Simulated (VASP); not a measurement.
# SnGe5 (P3m1) in VASP: further runs

The runs below take SnGe5 through single point, with PBE, r2SCAN.

All numbers are computed with VASP 6.6.1; they aren't measurements. Logs are shortened: lines on timing, memory, paths and dates and some standing lists are left out, and cuts for length are marked.

**1. The cell of the first run**

Symmetry: P3m1, No. 156, trigonal system. The conventional cell has a = 4.240 Å, b = 4.240 Å, c = 10.315 Å, α = 90.00°, β = 90.00°, γ = 120.00°. Within 3.4 Å of Ge (site symmetry 3m) lie 3 Ge at 2.57 Å and 1 Sn at 2.71 Å. Within 3.3 Å of Ge (site symmetry 3m) lie 4 Ge at 2.53 to 2.57 Å. Within 3.3 Å of Ge (site symmetry 3m) lie 1 Ge at 2.51 Å and 3 Sn at 2.65 Å. Within 3.3 Å of Ge (site symmetry 3m) lie 4 Ge at 2.53 to 2.57 Å. Within 3.3 Å of Ge (site symmetry 3m) lie 4 Ge at 2.51 to 2.57 Å. Sn (site symmetry 3m) has 4 Ge at 2.65 to 2.71 Å within 3.5 Å.

**2. Single point, PBE (volume changed by +3%)**

The input, INCAR:

```
SYSTEM = SnGe5
  PREC = Accurate
  ENCUT = 520
  EDIFF = 1E-6
  ISMEAR = -1
  SIGMA = 0.02
  LREAL = .FALSE.
  LASPH = .TRUE.
  NELM = 80
  ALGO = Normal
  ISIF = 2
  LWAVE = .FALSE.
  LCHARG = .FALSE.
  GGA = PE
  NBANDS = 51
```

The input, KPOINTS:

```
regular mesh
0
G
  6 6 2
  0 0 0
```

The input, POSCAR:

```
SnGe5
1.0
    4.2399839002      0.0000000000      0.0000000000
   -2.1199919501      3.6719337692      0.0000000000
    0.0000000000      0.0000000000     10.3149304800
Ge Sn
5 1
Direct
    0.0000000000      0.0000000000     -0.0137062223
    0.6666666667      0.3333333333      0.6658313784
    0.3333333333      0.6666666667      0.3469452632
    0.6666666667      0.3333333333      0.9108861360
    0.3333333333      0.6666666667      0.5907033187
    0.0000000000      0.0000000000      0.2493401259
```

Potentials or basis: VASP PAW PBE potentials, release 64 (Ge_d, Sn_d).

Run with:

```
$ cat potpaw_PBE.64/Ge_d/POTCAR potpaw_PBE.64/Sn_d/POTCAR > POTCAR
$ mpirun -np 1 vasp_std > vasp.out
```

OUTCAR:

```text
SYSTEM = SnGe5
   PREC = Accurate
   ENCUT = 520
   EDIFF = 1E-6
   ISMEAR = -1
   LREAL = .FALSE.
   LASPH = .TRUE.
   NELM = 80
   ISIF = 2
   GGA = PE

 ion  position               nearest neighbor table
   1  0.000  0.000  0.986-   4 2.57   4 2.57   4 2.57   6 2.71
   2  0.667  0.333  0.666-   4 2.53   5 2.57   5 2.57   5 2.57
   3  0.333  0.667  0.347-   5 2.51   6 2.65   6 2.65   6 2.65
   4  0.667  0.333  0.911-   2 2.53   1 2.57   1 2.57   1 2.57
   5  0.333  0.667  0.591-   3 2.51   2 2.57   2 2.57   2 2.57
   6  0.000  0.000  0.249-   3 2.65   3 2.65   3 2.65   1 2.71

  LATTYP: Found a hexagonal cell.
 ALAT       =     4.2399839002
 C/A-ratio  =     2.4327758602

  Lattice vectors:

 A1 = (   4.2399839002,   0.0000000000,   0.0000000000)
 A2 = (  -2.1199919501,   3.6719337692,   0.0000000000)
 A3 = (   0.0000000000,   0.0000000000,  10.3149304800)

Analysis of symmetry for initial positions (statically):
=====================================================================
 Subroutine PRICEL returns:
 Original cell was already a primitive cell.

 Routine SETGRP: Setting up the symmetry group for a
 hexagonal supercell.

 Subroutine GETGRP returns: Found  6 space group operations
 (whereof  6 operations were pure point group operations)
 out of a pool of 24 trial point group operations.

The static configuration has the point symmetry C_3v.

Analysis of symmetry for dynamics (positions and initial velocities):
=====================================================================
 Subroutine PRICEL returns:
 Original cell was already a primitive cell.

 Routine SETGRP: Setting up the symmetry group for a
 hexagonal supercell.

 Subroutine GETGRP returns: Found  6 space group operations
 (whereof  6 operations were pure point group operations)
 out of a pool of 24 trial point group operations.

The dynamic configuration has the point symmetry C_3v.

 Subroutine INISYM returns: Found  6 space group operations
 (whereof  6 operations are pure point group operations),
 and found     1 'primitive' translations

----------------------------------------------------------------------------------------

                                     Primitive cell

  volume of cell :     160.5925

  direct lattice vectors                    reciprocal lattice vectors
     4.239983900  0.000000000  0.000000000     0.235849952  0.136168033  0.000000000
    -2.119991950  3.671933769  0.000000000     0.000000000  0.272336067  0.000000000
     0.000000000  0.000000000 10.314930480     0.000000000  0.000000000  0.096946848

  length of vectors
     4.239983900  4.239983900 10.314930480     0.272336067  0.272336067  0.096946848

  position of ions in fractional coordinates (direct lattice)
     0.000000000  0.000000000  0.986293778
     0.666666667  0.333333333  0.665831378
     0.333333333  0.666666667  0.346945263
     0.666666667  0.333333333  0.910886136
     0.333333333  0.666666667  0.590703319
     0.000000000  0.000000000  0.249340126

  ion indices of the primitive-cell ions
   primitive index   ion index
                 1           1
                 2           2
                 3           3
                 4           4
                 5           5
                 6           6

----------------------------------------------------------------------------------------

 KPOINTS: regular mesh

Automatic generation of k-mesh.
 Grid dimensions read from file:
 generate k-points for:    6    6    2

 Generating k-lattice:

  Cartesian coordinates                     Fractional coordinates (reciprocal lattice)
     0.039308325  0.022694672  0.000000000     0.166666667 -0.000000000  0.000000000
     0.000000000  0.045389344  0.000000000     0.000000000  0.166666667  0.000000000
     0.000000000  0.000000000  0.048473424     0.000000000  0.000000000  0.500000000

  Length of vectors
     0.045389344  0.045389344  0.048473424

  Shift w.r.t. Gamma in fractional coordinates (k-lattice)
     0.000000000  0.000000000  0.000000000

 Subroutine IBZKPT returns following result:
 ===========================================

 Found     14 irreducible k-points:

 Following reciprocal coordinates:
            Coordinates               Weight
  0.000000  0.000000  0.000000      1.000000
  0.166667 -0.000000  0.000000      6.000000
  0.333333 -0.000000  0.000000      6.000000
  0.500000  0.000000  0.000000      3.000000
  0.166667  0.166667  0.000000      6.000000
  0.333333  0.166667  0.000000     12.000000
  0.333333  0.333333  0.000000      2.000000
  0.000000  0.000000  0.500000      1.000000
  0.166667 -0.000000  0.500000      6.000000
  0.333333 -0.000000  0.500000      6.000000
  0.500000  0.000000  0.500000      3.000000
  0.166667  0.166667  0.500000      6.000000
  0.333333  0.166667  0.500000     12.000000
  0.333333  0.333333  0.500000      2.000000
   k-points           NKPTS =     14   k-points in BZ     NKDIM =     14   number of bands    NBANDS=     51
   number of dos      NEDOS =    301   number of ions     NIONS =      6
   total plane-waves  NPLWV =  81920
   dimension x,y,z NGX =    32 NGY =   32 NGZ =   80
   dimension x,y,z NGXF=    64 NGYF=   64 NGZF=  160
   ions per type =               5   1
   NGX,Y,Z   is equivalent  to a cutoff of  12.55, 12.55, 12.89 a.u.
   NGXF,Y,Z  is equivalent  to a cutoff of  25.09, 25.09, 25.79 a.u.
 SYSTEM =  SnGe5
   PREC   = accura    normal or accurate (medium, high low for compatibility)
   ISTART =      0    job   : 0-new  1-cont  2-samecut
   ICHARG =      2    charge: 1-file 2-atom 10-const
   ISPIN  =      1    spin polarized calculation?
   LNONCOLLINEAR =      F non collinear calculations
   LSORBIT =      F    spin-orbit coupling
   LASPH  =      T    aspherical Exc in radial PAW
   ENCUT  =  520.0 eV  38.22 Ry    6.18 a.u.   7.88  7.88 19.18*2*pi/ulx,y,z
   NELM   =     80;   NELMIN=  2; NELMDL= -5     # of ELM steps
   EDIFF  = 0.1E-05   stopping-criterion for ELM
   LREAL  =      F    real-space projection
   EDIFFG = 0.1E-04   stopping-criterion for IOM
   NSW    =      0    number of steps for IOM
   IBRION =     -1    ionic relax: 0-MD 1-quasi-New 2-CG
   NFREE  =      0    steps in history (QN), initial steepest desc. (CG)
   ISIF   =      2    stress and relaxation
   ISYM   =      2    0-nonsym 1-usesym 2-fastsym
   POTIM  = 0.5000    time-step for ionic-motion
   TEBEG  =    0.0;   TEEND  =   0.0 temperature during run
   PSTRESS=    0.0 pullay stress
   NELECT =      84.0000    total number of electrons
   NUPDOWN=      -1.0000    fix difference up-down
   EMIN   =  10.00;   EMAX   =-10.00  energy-range for DOS
   EFERMI =   0.00;   METHOD = LEGACY
   ISMEAR =    -1;   SIGMA  =   0.02  broadening in eV -4-tet -1-fermi 0-gaus
   EFERMI_NEDOS =   21; number of points for ismear=-14 and -15
   IALGO  =     38    algorithm
   IMIX   =      4    mixing-type and parameters
     AMIX     =   0.40;   BMIX     =  1.00
     AMIX_MAG =   1.60;   BMIX_MAG =  1.00
  volume/ion in A,a.u.               =      26.77       180.62
  Fermi-wavevector in a.u.,A,eV,Ry     =   1.319045  2.492633 23.672486  1.739879
  Thomas-Fermi vector in A             =   2.448971
   LORBIT       =      0    0 simple, 1 ext, 2 COOP (PROOUT), +10 PAW based schemes
   GGA     = PE    functional components
   LHFCALC =     F    Hartree Fock is set to
   AEXX    =    0.0000 exact exchange contribution
   IVDW    =     0    specifies the selected vdW correction
   LEPSILON=     F    determine dielectric tensor
   LRPA    =     F    only Hartree local field effects (RPA)
 non-spin polarized calculation
  energy-cutoff  :      520.00
  volume of cell :      160.59
 maximum number of plane-waves:      4352
 NGX is ok and might be reduce to    32
   NGX = 15   NGY = 15   NGZ = 39

 number of electron      83.9999979 magnetization

 Free energy of the ion-electron system (eV)
  ---------------------------------------------------
  ext. energy  EPLUGINS =         0.00000000
  ---------------------------------------------------
  free energy    TOTEN  =       -26.15313880 eV

  energy without entropy =      -26.15126983  energy(sigma->0) =      -26.15220431

 E-fermi :   4.1819     XC(G=0):  -9.3059

 val. band max:        3.9893007080   @ k =   0.1667  -0.0000   0.5000
 cond. band min:       4.1874841623   @ k =   0.0000   0.0000   0.5000
 fundamental gap:      0.1981834543
 Fermi energy:         4.1818659141

 k-point     1 :       0.0000    0.0000    0.0000
  band No.  band energies     occupation
      1     -20.4285      2.00000
      2     -20.4285      2.00000
      3     -20.4217      2.00000
      4     -20.4217      2.00000
      5     -20.4210      2.00000
      6     -20.3870      2.00000
[... 43 lines left out ...]
     50       7.7447      0.00000
     51       8.0705      0.00000

 k-point     2 :       0.1667   -0.0000    0.0000
  band No.  band energies     occupation
      1     -20.4408      2.00000
      2     -20.4347      2.00000
      3     -20.4273      2.00000
      4     -20.4260      2.00000
      5     -20.4182      2.00000
      6     -20.3835      2.00000
[... 43 lines left out ...]
     50       8.2399      0.00000
     51       8.3003      0.00000

 k-point     3 :       0.3333   -0.0000    0.0000
  band No.  band energies     occupation
      1     -20.4504      2.00000
      2     -20.4411      2.00000
      3     -20.4361      2.00000
      4     -20.4278      2.00000
      5     -20.4195      2.00000
      6     -20.3856      2.00000
[... 43 lines left out ...]
     50       9.0393      0.00000
     51       9.3793      0.00000
[... 487 lines left out ...]
 k-point    13 :       0.3333    0.1667    0.5000
  band No.  band energies     occupation
      1     -20.4529      2.00000
      2     -20.4499      2.00000
      3     -20.4482      2.00000
      4     -20.4264      2.00000
      5     -20.4095      2.00000
      6     -20.3842      2.00000
[... 43 lines left out ...]
     50       9.0721      0.00000
     51       9.4044      0.00000

 k-point    14 :       0.3333    0.3333    0.5000
  band No.  band energies     occupation
      1     -20.4581      2.00000
      2     -20.4558      2.00000
      3     -20.4518      2.00000
      4     -20.4250      2.00000
      5     -20.4068      2.00000
      6     -20.3775      2.00000
[... 43 lines left out ...]
     50       9.4779      0.00000
     51       9.5101      0.00000

------------------------ aborting loop because EDIFF is reached ----------------------------------------

  FORCE on cell =-STRESS in cart. coord.  units (eV):
  Direction    XX          YY          ZZ          XY          YZ          ZX
  --------------------------------------------------------------------------------------
  -------------------------------------------------------------------------------------
  Total       -1.4835836     -1.4835836     -1.3523008      0.0000000      0.0000000      0.0000000
  in kB      -14.8012113    -14.8012113    -13.4914472      0.0000000      0.0000000      0.0000000
  external PRESSURE =     -14.3646233 kB  Pullay stress =       0.0000000 kB

 VOLUME and BASIS-vectors are now :
 -----------------------------------------------------------------------------
  energy-cutoff  :      520.00
  volume of cell :      160.59
      direct lattice vectors                 reciprocal lattice vectors
     4.239983900  0.000000000  0.000000000     0.235849952  0.136168033  0.000000000
    -2.119991950  3.671933769  0.000000000     0.000000000  0.272336067  0.000000000
     0.000000000  0.000000000 10.314930480     0.000000000  0.000000000  0.096946848

 POSITION                                       TOTAL-FORCE (eV/Angst)
 -----------------------------------------------------------------------------------
      0.00000      0.00000     10.17355         0.000000      0.000000      0.004750
      2.11999      1.22398      6.86800        -0.000000     -0.000000      0.022054
     -0.00000      2.44796      3.57872        -0.000000      0.000000      0.013338
      2.11999      1.22398      9.39573         0.000000     -0.000000     -0.014873
     -0.00000      2.44796      6.09306         0.000000      0.000000     -0.028131
      0.00000      0.00000      2.57193        -0.000000      0.000000      0.002863
 -----------------------------------------------------------------------------------
    total drift:                               -0.000001      0.000001      0.003020

  FREE ENERGIE OF THE ION-ELECTRON SYSTEM (eV)
  ---------------------------------------------------
  free  energy   TOTEN  =       -26.1531388016 eV

  energy  without entropy=      -26.1512698258  energy(sigma->0) =      -26.15220431
```

It took 77 s on 1 thread of AMD EPYC 9R45 (Zen 5), shared host; peak memory 0.28 GiB.

What came out:

| Item | Value |
| --- | --- |
| Free energy | -26.1531 eV |
| Pressure | -1.4 GPa |
| Largest force | 0.028 eV/Å |
| Band gap on the k mesh | zero (band 42 reaches 4.39 eV, above the bottom of band 43 at 4.19 eV) |

Forces in eV/Å, atoms in the order of the input:
```
Ge   0.000  0.000  0.005
Ge   0.000  0.000  0.022
Ge   0.000  0.000  0.013
Ge   0.000  0.000 -0.015
Ge   0.000  0.000 -0.028
Sn   0.000  0.000  0.003
```

Stress tensor (GPa, compression positive):
```
-1.48  0.00  0.00
 0.00 -1.48  0.00
 0.00  0.00 -1.35
```

Levels at points of the mesh, in eV from the Fermi level:
| k point | band 40 | band 41 | band 42 | band 43 | band 44 | band 45 |
| --- | --- | --- | --- | --- | --- | --- |
| (0.00, 0.00, 0.00) | -0.76 | -0.33 | 0.20 | 0.27 | 0.27 | 0.79 |
| (0.50, 0.00, 0.00) | -2.44 | -1.70 | -1.34 | 0.86 | 1.03 | 1.32 |
| (0.00, 0.00, 0.50) | -0.52 | -0.29 | 0.01 | 0.01 | 0.20 | 1.34 |
| (0.50, 0.00, 0.50) | -2.11 | -1.04 | -1.01 | 0.01 | 0.98 | 1.45 |

Caveat: spin-orbit coupling is left out, which moves the levels of the heavy elements.

(Continued in part 2 of 2.)
